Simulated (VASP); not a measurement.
# Si4BN3 (P4mm) in VASP: single point with PBE

Aim: the single point of Si4BN3 with PBE.

All numbers are computed with VASP 6.6.1; they aren't measurements. Logs are shortened: lines on timing, memory, paths and dates and some standing lists are left out, and cuts for length are marked.

## 1. The cell of the first run

Symmetry: P4mm, No. 99, tetragonal system. Conventional cell: a = 3.740 Å, b = 3.740 Å, c = 6.646 Å, α = 90.00°, β = 90.00°, γ = 90.00°. Si (site symmetry 4mm) has 1 N at 1.88 Å and 1 Si at 2.45 Å within 2.5 Å. Si (site symmetry 4mm) has 5 N at 1.92 to 2.32 Å and 1 Si at 2.45 Å within 2.5 Å. Si (site symmetry 2mm) has 3 N at 1.73 to 1.88 Å and 2 B at 2.13 Å within 2.3 Å. Within 2.9 Å of B (site symmetry 4mm) lie 8 Si at 2.13 to 2.84 Å and 4 N at 2.77 Å. N (site symmetry 2mm) has 3 Si at 1.73 to 1.92 Å within 2.3 Å. Within 2.5 Å of N (site symmetry 4mm) lie 6 Si at 1.88 to 2.32 Å.

The cell was generated, and may not be a known phase.

## 2. Single point, PBE

Contents of INCAR:

```
SYSTEM = Si4BN3
ALGO = Normal
EDIFF = 1E-6
ENCUT = 600
GGA = PE
GGA_COMPAT = .False.
ISIF = 2
ISMEAR = 0
LASPH = .True.
LCHARG = .False.
LREAL = .False.
LWAVE = .False.
NBANDS = 27
NELM = 120
PREC = Accurate
SIGMA = 0.2
```

Contents of KPOINTS:

```
k-points
0
Gamma
  4 4 3
  0 0 0
```

Contents of POSCAR:

```
Si4BN3
1.0
    3.7398280880      0.0000000000      0.0000000000
    0.0000000000      3.7398280880      0.0000000000
    0.0000000000      0.0000000000      6.6455890449
Si B N
4 1 3
Direct
    0.5000000000      0.5000000000      0.1897073181
    0.5000000000      0.5000000000      0.5581723393
    0.5000000000      0.0000000000     -0.1189697972
    0.0000000000      0.5000000000     -0.1189697972
    0.0000000000      0.0000000000      0.0336564943
    0.5000000000      0.0000000000      0.6205604445
    0.0000000000      0.5000000000      0.6205604445
    0.5000000000      0.5000000000      0.9073391035
```

Potentials or basis: VASP PAW PBE potentials, release 64 (Si, B, N).

Started as:

```console
cat potpaw_PBE.64/Si/POTCAR potpaw_PBE.64/B/POTCAR potpaw_PBE.64/N/POTCAR > POTCAR
mpirun -np 1 vasp_std > vasp.out
```

OUTCAR:

```text
SYSTEM = Si4BN3
   EDIFF = 1E-6
   ENCUT = 600
   GGA = PE
   ISIF = 2
   ISMEAR = 0
   LASPH = .True.
   LREAL = .False.
   NELM = 120
   PREC = Accurate

 ion  position               nearest neighbor table
   1  0.500  0.500  0.190-   8 1.88   2 2.45   4 2.78   3 2.78   3 2.78   4 2.78
   2  0.500  0.500  0.558-   6 1.92   7 1.92   6 1.92   7 1.92   8 2.32   1 2.45   3 2.85   4 2.85
                             4 2.85   3 2.85
   3  0.500  0.000  0.881-   6 1.73   8 1.88   8 1.88   5 2.13   5 2.13   4 2.64   4 2.64   4 2.64
                             4 2.64   1 2.78   1 2.78   2 2.85   2 2.85
   4  0.000  0.500  0.881-   7 1.73   8 1.88   8 1.88   5 2.13   5 2.13   3 2.64   3 2.64   3 2.64
                             3 2.64   1 2.78   1 2.78   2 2.85   2 2.85
   5  0.000  0.000  0.034-   3 2.13   4 2.13   4 2.13   3 2.13
   6  0.500  0.000  0.621-   3 1.73   2 1.92   2 1.92
   7  0.000  0.500  0.621-   4 1.73   2 1.92   2 1.92
   8  0.500  0.500  0.907-   1 1.88   3 1.88   4 1.88   3 1.88   4 1.88   2 2.32

  LATTYP: Found a simple tetragonal cell.
 ALAT       =     3.7398280880
 C/A-ratio  =     1.7769771467

  Lattice vectors:

 A1 = (   3.7398280880,   0.0000000000,   0.0000000000)
 A2 = (   0.0000000000,   3.7398280880,   0.0000000000)
 A3 = (   0.0000000000,   0.0000000000,   6.6455890449)

Analysis of symmetry for initial positions (statically):
=====================================================================
 Subroutine PRICEL returns:
 Original cell was already a primitive cell.

 Routine SETGRP: Setting up the symmetry group for a
 simple tetragonal supercell.

 Subroutine GETGRP returns: Found  8 space group operations
 (whereof  8 operations were pure point group operations)
 out of a pool of 16 trial point group operations.

The static configuration has the point symmetry C_4v.

Analysis of symmetry for dynamics (positions and initial velocities):
=====================================================================
 Subroutine PRICEL returns:
 Original cell was already a primitive cell.

 Routine SETGRP: Setting up the symmetry group for a
 simple tetragonal supercell.

 Subroutine GETGRP returns: Found  8 space group operations
 (whereof  8 operations were pure point group operations)
 out of a pool of 16 trial point group operations.

The dynamic configuration has the point symmetry C_4v.

 Subroutine INISYM returns: Found  8 space group operations
[... 101 lines left out ...]
   NFREE  =      0    steps in history (QN), initial steepest desc. (CG)
   ISIF   =      2    stress and relaxation
   ISYM   =      2    0-nonsym 1-usesym 2-fastsym
   POTIM  = 0.5000    time-step for ionic-motion
   TEBEG  =    0.0;   TEEND  =   0.0 temperature during run
   PSTRESS=    0.0 pullay stress
   NELECT =      34.0000    total number of electrons
   NUPDOWN=      -1.0000    fix difference up-down
   EMIN   =  10.00;   EMAX   =-10.00  energy-range for DOS
   EFERMI =   0.00;   METHOD = LEGACY
   ISMEAR =     0;   SIGMA  =   0.20  broadening in eV -4-tet -1-fermi 0-gaus
   EFERMI_NEDOS =   21; number of points for ismear=-14 and -15
   IALGO  =     38    algorithm
   IMIX   =      4    mixing-type and parameters
     AMIX     =   0.40;   BMIX     =  1.00
     AMIX_MAG =   1.60;   BMIX_MAG =  1.00
  volume/ion in A,a.u.               =      11.62        78.40
  Fermi-wavevector in a.u.,A,eV,Ry     =   1.170817  2.212523 18.651024  1.370812
  Thomas-Fermi vector in A             =   2.307270
   LORBIT       =      0    0 simple, 1 ext, 2 COOP (PROOUT), +10 PAW based schemes
   GGA     = PE    functional components
   LHFCALC =     F    Hartree Fock is set to
   AEXX    =    0.0000 exact exchange contribution
   IVDW    =     0    specifies the selected vdW correction
   LEPSILON=     F    determine dielectric tensor
   LRPA    =     F    only Hartree local field effects (RPA)
 non-spin polarized calculation
 Gauss-broadening in eV      SIGMA  =   0.20
  energy-cutoff  :      600.00
  volume of cell :       92.95
 maximum number of plane-waves:      3123
 NGX is ok and might be reduce to    30

 number of electron      34.0000006 magnetization

 Free energy of the ion-electron system (eV)
  ---------------------------------------------------
  ext. energy  EPLUGINS =         0.00000000
  ---------------------------------------------------
  free energy    TOTEN  =       -50.02813881 eV

  energy without entropy =      -49.97838792  energy(sigma->0) =      -50.00326336

 E-fermi :   7.7242     XC(G=0): -10.6836

 val. band max:        7.6946067832   @ k =   0.5000   0.2500   0.0000
 cond. band min:       7.7748950297   @ k =   0.5000   0.0000   0.0000
 fundamental gap:      0.0802882466
 Fermi energy:         7.7241860266

 k-point     1 :       0.0000    0.0000    0.0000
  band No.  band energies     occupation
      1     -12.4817      2.00000
      2      -8.9992      2.00000
      3      -6.1276      2.00000
      4      -3.1313      2.00000
      5      -1.8748      2.00000
      6      -1.8748      2.00000
[... 349 lines left out ...]
     26      15.2319      0.00000
     27      15.9822      0.00000

------------------------ aborting loop because EDIFF is reached ----------------------------------------

  FORCE on cell =-STRESS in cart. coord.  units (eV):
  Direction    XX          YY          ZZ          XY          YZ          ZX
  --------------------------------------------------------------------------------------
  -------------------------------------------------------------------------------------
  Total       -0.3176407     -0.3176407      0.1857882      0.0000000      0.0000000      0.0000000
  in kB       -5.4753257     -5.4753257      3.2025202      0.0000000      0.0000000      0.0000000
  external PRESSURE =      -2.5827104 kB  Pullay stress =       0.0000000 kB

 VOLUME and BASIS-vectors are now :
 -----------------------------------------------------------------------------
  energy-cutoff  :      600.00
  volume of cell :       92.95
      direct lattice vectors                 reciprocal lattice vectors
     3.739828088  0.000000000  0.000000000     0.267391970  0.000000000  0.000000000
     0.000000000  3.739828088  0.000000000     0.000000000  0.267391970  0.000000000
     0.000000000  0.000000000  6.645589045     0.000000000  0.000000000  0.150475751

 POSITION                                       TOTAL-FORCE (eV/Angst)
 -----------------------------------------------------------------------------------
      1.86991      1.86991      1.26072         0.000000      0.000000     -0.030667
      1.86991      1.86991      3.70938         0.000000      0.000000      0.045467
      1.86991      0.00000      5.85496        -0.000000      0.000000      0.043835
      0.00000      1.86991      5.85496         0.000000      0.000000      0.043835
      0.00000      0.00000      0.22367        -0.000000      0.000000      0.000697
      1.86991      0.00000      4.12399         0.000000      0.000000     -0.076029
      0.00000      1.86991      4.12399         0.000000      0.000000     -0.076029
      1.86991      1.86991      6.02980         0.000000     -0.000000      0.048890
 -----------------------------------------------------------------------------------
    total drift:                                0.000000      0.000000      0.000427

  FREE ENERGIE OF THE ION-ELECTRON SYSTEM (eV)
  ---------------------------------------------------
  free  energy   TOTEN  =       -50.0281388089 eV

  energy  without entropy=      -49.9783879181  energy(sigma->0) =      -50.00326336
```

OSZICAR:

```text
N       E                     dE             d eps       ncg     rms          rms(c)
DAV:   1     0.124546190908E+03    0.12455E+03   -0.16662E+04   648   0.126E+03
DAV:   2    -0.451692282119E+02   -0.16972E+03   -0.15780E+03   780   0.239E+02
DAV:   3    -0.572398970190E+02   -0.12071E+02   -0.11897E+02   848   0.653E+01
DAV:   4    -0.574373503211E+02   -0.19745E+00   -0.19699E+00   832   0.853E+00
DAV:   5    -0.574410551849E+02   -0.37049E-02   -0.37027E-02   831   0.115E+00    0.178E+01
DAV:   6    -0.503869397560E+02    0.70541E+01   -0.24543E+01   799   0.303E+01    0.946E+00
DAV:   7    -0.502652697499E+02    0.12167E+00   -0.81646E+00   794   0.138E+01    0.508E+00
DAV:   8    -0.500345263989E+02    0.23074E+00   -0.74738E-01   808   0.589E+00    0.240E+00
DAV:   9    -0.500361691917E+02   -0.16428E-02   -0.20690E-01   813   0.268E+00    0.110E+00
DAV:  10    -0.500277200710E+02    0.84491E-02   -0.70781E-02   804   0.158E+00    0.499E-01
DAV:  11    -0.500288652711E+02   -0.11452E-02   -0.13489E-02   824   0.641E-01    0.284E-01
DAV:  12    -0.500281810964E+02    0.68417E-03   -0.51506E-03   835   0.419E-01    0.111E-01
DAV:  13    -0.500281091058E+02    0.71991E-04   -0.92311E-04   807   0.199E-01    0.408E-02
DAV:  14    -0.500281308799E+02   -0.21774E-04   -0.14721E-04   713   0.747E-02    0.211E-02
DAV:  15    -0.500281383994E+02   -0.75195E-05   -0.30392E-05   829   0.322E-02    0.747E-03
DAV:  16    -0.500281388089E+02   -0.40954E-06   -0.43412E-06   734   0.141E-02
   1 F= -.50028139E+02 E0= -.50003263E+02  d E =-.497509E-01
```

Wall time 39 s (1 thread of Intel Xeon 8481C, shared host); peak memory 0.21 GiB.

Results:

```
Free energy            : -50.0281 eV
Pressure               : -0.3 GPa
Largest force          : 0.076 eV/Å
Band gap on the k mesh : zero (bands 17 and 18 overlap by 1.28 eV)
```

Forces in eV/Å, atoms in the order of the input:
```
Si   0.000  0.000 -0.031
Si   0.000  0.000  0.045
Si   0.000  0.000  0.044
Si   0.000  0.000  0.044
B    0.000  0.000  0.001
N    0.000  0.000 -0.076
N    0.000  0.000 -0.076
N    0.000  0.000  0.049
```

Caveat: the k points lie up to 0.42 Å⁻¹ apart, too coarse for converged energies and pressures of a metal.

The gap in the log of VASP goes by the Fermi energy; the results here count the filled bands.